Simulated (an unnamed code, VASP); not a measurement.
**Al2InN3 in VASP and in the unnamed code**

The input INCAR:

```
SYSTEM = Al2InN3
ALGO = Normal ; EDIFF = 1E-6
ENCUT = 520 ; GGA = PE
ISIF = 2 ; ISMEAR = 0
LASPH = .True. ; LCHARG = .False.
LREAL = .False. ; LWAVE = .False.
NBANDS = 46 ; NELM = 60
PREC = Accurate ; SIGMA = 0.05
```

KPOINTS

```
k-points
0
Gamma
  6 6 6
  0 0 0
```

The input POSCAR:

```
Al2InN3
1.0
    4.7868803452     -2.9828359349      0.0000000000
    4.7868803452      2.9828359349      0.0000000000
    0.0000000000      0.0000000000      5.1106141004
Al In N
4 2 6
Direct
    0.0084427086      0.3348641725      0.9917411822
    0.6651358275      0.9915572914      0.9917411822
    0.9915572914      0.6651358275      0.4917411822
    0.3348641725      0.0084427086      0.4917411822
    0.3220722962      0.6779277038      0.9869930315
    0.6779277038      0.3220722962      0.4869930315
    0.0367610679      0.3336262977      0.3556963910
    0.6663737023      0.9632389321      0.3556963910
    0.9632389321      0.6663737023      0.8556963910
    0.3336262977      0.0367610679      0.8556963910
    0.2982358752      0.7017641248      0.4061317922
    0.7017641248      0.2982358752      0.9061317922
```

Input for the unnamed code:

```yaml
crystal:
  lattice:
    - [4.7868803452, -2.9828359349, 0.0]
    - [4.7868803452, 2.9828359349, 0.0]
    - [0.0, 0.0, 5.1106141004]
  atoms:
    - { symbol: Al, position: [0.0084427086, 0.3348641725, 0.9917411822] }
    - { symbol: Al, position: [0.6651358275, 0.9915572914, 0.9917411822] }
    - { symbol: Al, position: [0.9915572914, 0.6651358275, 0.4917411822] }
    - { symbol: Al, position: [0.3348641725, 0.0084427086, 0.4917411822] }
    - { symbol: In, position: [0.3220722962, 0.6779277038, 0.9869930315] }
    - { symbol: In, position: [0.6779277038, 0.3220722962, 0.4869930315] }
    - { symbol: "N", position: [0.0367610679, 0.3336262977, 0.355696391] }
    - { symbol: "N", position: [0.6663737023, 0.9632389321, 0.355696391] }
    - { symbol: "N", position: [0.9632389321, 0.6663737023, 0.855696391] }
    - { symbol: "N", position: [0.3336262977, 0.0367610679, 0.855696391] }
    - { symbol: "N", position: [0.2982358752, 0.7017641248, 0.4061317922] }
    - { symbol: "N", position: [0.7017641248, 0.2982358752, 0.9061317922] }
basis:
  ecutwfc: 520.0
kpoints:
  mp_grid: { grid: [6, 6, 6] }
hamiltonian:
  xc: pbe
  pseudopotentials: { kind: paw, paw: { folder: soft_1 } }
scf:
  occupations: { method: gaussian, width: 0.05 }
output:
  forces: true
  stress: true
  eigenvalues: true
```

Change from the starting cell: volume 12.162 Å^3 an atom, stretch along b over the lengths across it, relative to the relaxed cell 1.0835.

Alike in both runs: task single point; functional PBE; k mesh 6 × 6 × 6; occupations gaussian, width 0.05 eV; no spin polarisation.

|  | VASP | unnamed code |
| --- | --- | --- |
| version | VASP 6.6.1 | unnamed code |
| potentials or method | VASP PAW PBE potentials, release 64 (Al, In_d, N) | scalar-relativistic, plane waves, PAW |
| plane-wave cutoff (eV) | 520 | 520 |
| valence electrons in the cell | 68 | 68 |

|  | VASP | unnamed code | unnamed code less VASP |
| --- | --- | --- | --- |
| gap on the k mesh at the Fermi level (eV) | 2.05 | 2.05 | +0.001 |
| least direct gap on the mesh (eV) | 2.05 | 2.05 | +0.001 |
| pressure (GPa) | 0.9 | 0.9 | +0.06 |
| traceless stress, the component that is largest in VASP (GPa) | -14.52 | -14.42 | +0.100 |
| rms of the force components (eV/Å) | 0.382 | 0.380 | -0.0024 |

Atom by atom the forces differ by 0.010 eV/Å (rms over components). With one functional, cell and mesh, what is left measures potentials, basis and numerics.

Run times:

|  | VASP | unnamed code |
| --- | --- | --- |
| wall time | not given | 11 s |
| run on | 1 core | 4 threads |
| processor | Intel Xeon 6975P-C (Granite Rapids) | Arm Neoverse V1 |
| launch command | `mpirun -np 1 vasp_std > vasp.out` | `dft run input.yaml --threads 4 --pin off --max-ram 8192MiB --backend cpu --events-out ev --progress --plain --runs-dir out` |

Each run was timed once on a shared host, so it is rough. A time includes anything else that the run computed. The unnamed code was a development build. These times show the scale of the cost.
